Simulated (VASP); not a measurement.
Write the native input for VASP 6.6.1 that does the following.

```
Task                      : relaxation of the atoms
Functional                : PBE
Dispersion                : D3(BJ)
Potentials or basis       : VASP PAW PBE potentials, release 64 (Si)
Cutoff                    : 450 eV
k mesh                    : 9 × 9 × 1
Occupations               : gaussian, width 0.1 eV
Spin                      : no spin polarisation
Dipole correction         : yes
Atoms held fixed (from 0) : [1, 0, 2, 3]
Further INCAR settings    : ALGO = Normal; EDIFF = 1e-07; NELMDL = -8; IBRION = 2; EDIFFG = -0.003; NSW = 40
```

The structure of Si lies in POSCAR:

```
Si
1.0
    3.8472023583      0.0000000000      0.0000000000
   -1.9236011791      3.3317749758      0.0000000000
    0.0000000000      0.0000000000     18.4446971457
Si
4
Selective dynamics
Direct
    0.3333333333      0.6666666667      0.2843784851  F F T
    0.6666666667      0.3333333333      0.2439725610  F F F
    0.8333333333      0.6666666667      0.4397297120  F F T
    0.5000000000      1.0000000000      0.3993355029  F F T
```

One way to write it, as run:

INCAR

```
SYSTEM = Si
ALGO = Normal
DIPOL = 0.5 0.5 0.342
EDIFF = 1E-7
EDIFFG = -0.003
ENCUT = 450
GGA = PE
GGA_COMPAT = .FALSE.
IBRION = 2
IDIPOL = 3
ISIF = 2
ISMEAR = 0
IVDW = 12
LASPH = .TRUE.
LCHARG = .FALSE.
LDIPOL = .TRUE.
LREAL = .FALSE.
LWAVE = .FALSE.
NELM = 120
NELMDL = -8
NELMIN = 4
NSW = 40
PREC = Accurate
SIGMA = 0.1
```

KPOINTS

```
k-points
0
G
  9 9 1
  0 0 0
```

Potentials or basis: VASP PAW PBE potentials, release 64 (Si).

Run with:

```bash
$ cat potpaw_PBE.64/Si/POTCAR > POTCAR
$ mpirun -np 1 vasp_std > vasp.out
```

Results of the run:

```yaml
Energy_gained_by_relaxing: 3.4 meV/atom
Ionic_steps: 12
Band_gap_on_the_k_mesh: 0.24 eV (least direct gap 0.62 eV)
Dispersion_energy_per_atom: -0.259 eV
```

It took 7.9 min on 1 thread of AMD EPYC 7R43 64-Core Processor (Zen 3), on a shared host, peak memory 0.29 GiB.
